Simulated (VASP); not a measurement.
Be3CdSe4: single point with PBE

Crystal: Be3CdSe4.

```
Be Cd Se
1.0
     5.45591    0.00000    0.00000
     0.00000    5.45591    0.00000
    -2.72795   -2.72795    5.36727
Be Cd Se
3 1 4
Direct
  0.50000 0.50000 0.00000
  0.25000 0.75000 0.50000
  0.75000 0.25000 0.50000
  0.00000 0.00000 0.00000
  0.85799 0.41587 0.27386
  0.41587 0.85799 0.27386
  0.14201 0.14201 0.72614
  0.58413 0.58413 0.72614
```

```yaml
Program: VASP 6.6.1
Task: single point
Functional: PBE
Potentials_or_basis: VASP PAW PBE potentials, release 64 (Be, Cd, Se)
Cutoff: 520 eV
k_mesh: 4 × 4 × 4
Occupations: gaussian, width 0.1 eV
Spin: no spin polarisation
Dipole_correction: no
Further_INCAR_settings: ALGO = Normal; EDIFF = 1e-06; NBANDS = 31
```

* Pressure: 0.2 GPa
* Largest force: 0.024 eV/Å
* Band gap on the k mesh: 2.61 eV

Forces in eV/Å, atoms in the order of the input:
```
Be   0.000  0.000  0.000
Be   0.000  0.000  0.000
Be   0.000  0.000  0.000
Cd   0.000  0.000  0.000
Se  -0.014  0.014  0.014
Se   0.014 -0.014  0.014
Se   0.014  0.014 -0.014
Se  -0.014 -0.014 -0.014
```

Levels at points of the mesh, in eV from the valence-band top:
| k point | band 18 | band 19 | band 20 | band 21 | band 22 | band 23 | band 24 | band 25 |
| --- | --- | --- | --- | --- | --- | --- | --- | --- |
| (0.00, 0.00, 0.00) | -2.26 | -0.31 | 0.00 | 0.00 | 2.61 | 2.75 | 3.62 | 5.01 |
| (0.50, 0.00, 0.00) | -2.06 | -1.22 | -0.94 | -0.89 | 4.16 | 4.59 | 4.85 | 4.90 |
| (0.50, 0.50, 0.00) | -1.14 | -1.01 | -0.52 | -0.49 | 3.14 | 3.49 | 4.24 | 5.17 |
| (0.00, 0.00, 0.50) | -2.09 | -1.79 | -0.80 | -0.80 | 2.90 | 2.90 | 3.09 | 3.56 |

Run time: 73 s on 1 thread of Intel(R) Xeon(R) Platinum 8259CL CPU @ 2.50GHz (Skylake/Cascade Lake) (shared host), peak memory 0.31 GiB.

A k mesh can miss the band edges.
